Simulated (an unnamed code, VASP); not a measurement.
Cd3InO in VASP and in the unnamed code

```
Cd In O
1.0
     4.20774    0.00000    0.00000
     0.00000    4.20774    0.00000
     0.00000    0.00000    8.37103
Cd In O
3 1 1
Direct
  0.00000 0.00000 0.76194
  0.50000 0.00000 0.35404
  0.00000 0.50000 0.35404
  0.00000 0.00000 0.09767
  0.00000 0.00000 0.51138
```

Alike in both runs: functional PBE; k mesh 4 × 4 × 4; occupations gaussian, width 0.1 eV; no spin polarisation.

The unnamed code relaxed the structure, and its values are those at the end. VASP's run is a single point on that final structure, the one shown.

```csv
,VASP,unnamed code
version,VASP 6.6.1,unnamed code
potentials or method,"VASP PAW PBE potentials, release 64 (Cd_sv_GW, In_d, O)","scalar-relativistic, plane waves, PAW"
plane-wave cutoff (eV),700,420
valence electrons in the cell,79,79
```

|  | VASP | unnamed code | unnamed code less VASP |
| --- | --- | --- | --- |
| gap on the k mesh at the Fermi level (eV) | none | none | - |
| pressure (GPa) | 0.0 | 0.0 | +0.02 |
| rms of the force components (eV/Å) | 0.013 | 0.007 | -0.0067 |

A gap of «none» marks a metal or a gap that the smearing closes. The functional is the same, so the differences come from potentials, cutoffs and numerics.

The k mesh is coarse, so the values compare programs but aren't converged.

Run times:

- unnamed code: 158 s of wall time on 1 thread of an Arm Neoverse V2, started by `dft run input.yaml --threads 1 --pin off --max-ram 2560MiB --backend cpu --events-out ev --progress --plain --runs-dir out`.

Each time is that of a single run on a shared host, so it is rough. The unnamed code's time covers its whole relaxation, of 14 steps. The unnamed code was a development build. These times show the scale of the cost.
